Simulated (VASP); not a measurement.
MgC2:

```
CELL_PARAMETERS angstrom
5.51954 0.00000 0.00000
-2.75977 4.78007 0.00000
0.00000 0.00000 5.27247
ATOMIC_POSITIONS crystal
Mg 0.00000 0.00000 0.50000
C 0.00000 0.00000 0.11758
C 0.00000 0.00000 0.88242
```

The cell was generated, and may not be a known phase.

```yaml
Program: VASP 6.6.1
Task: relaxation of cell and atoms
Functional: PBE
Potentials_or_basis: VASP PAW PBE potentials, release 64 (Mg_sv, C)
Cutoff: 840 eV
k_mesh: 6 × 6 × 4
Occupations: gaussian, width 0.02 eV
Spin: no spin polarisation
```

At the start: pressure 0.1 GPa; volume 46.37 Å³/atom.

Task: How do energy, volume and symmetry change on relaxing?

Result: Over 20 steps the energy falls by 4.2 meV/atom and the volume is 55.37 Å³/atom (+19.4 %); space group P6/mmm (No. 191, to 0.1 Å) before and after.

The path:
| step | energy change (eV) | largest force (eV/Å) | pressure (GPa) | volume (Å³) |
| --- | --- | --- | --- | --- |
| 1 | 0.0000 | 0.0632 | 0.14 | 139.11 |
| 2 | 0.0002 | 0.4777 | -0.04 | 139.90 |
| 3 | -0.0003 | 0.1697 | 0.06 | 139.45 |
| 4 | -0.0006 | 0.1636 | 0.08 | 139.64 |
| 5 | -0.0014 | 0.1456 | 0.13 | 140.24 |
| 6 | -0.0026 | 0.1092 | 0.24 | 141.43 |
| 7 | -0.0031 | 0.0364 | 0.46 | 143.81 |
| 8 | -0.0034 | 0.0490 | 0.45 | 144.13 |
| 9 | -0.0042 | 0.0870 | 0.42 | 145.06 |
| 10 | -0.0055 | 0.1621 | 0.38 | 146.94 |
| 11 | -0.0074 | 0.3118 | 0.30 | 150.75 |
| 12 | -0.0084 | 0.6063 | 0.14 | 158.50 |
| 13 | -0.0102 | 0.3730 | 0.17 | 160.39 |
| 14 | -0.0116 | 0.0642 | 0.23 | 163.89 |
| 15 | -0.0122 | 0.0059 | 0.15 | 164.61 |
| 16 | -0.0126 | 0.1051 | -0.01 | 166.01 |
| 17 | -0.0126 | 0.0983 | 0.00 | 165.93 |
| 18 | -0.0127 | 0.0126 | 0.01 | 166.07 |
| 19 | -0.0127 | 0.0033 | 0.01 | 166.10 |
| 20 | -0.0127 | 0.0025 | 0.00 | 166.11 |

Final structure:
```
Mg C
1.0
     6.03050    0.00000    0.00000
    -3.01525    5.22257    0.00000
     0.00000    0.00000    5.27427
Mg C
1 2
Direct
  0.00000 0.00000 0.50000
  0.00000 0.00000 0.11761
  0.00000 0.00000 0.88239
```

Caveat: the volume moved by over 15 % at a fixed basis, so the end points are rough.

The PBE cell relaxation behind this (3 atoms in its input) took 19 min (wall time) on one MPI rank of Intel Xeon Platinum 8375C (Ice Lake). Command: `mpirun -np 1 vasp_std > vasp.out`. The host was shared with other jobs.
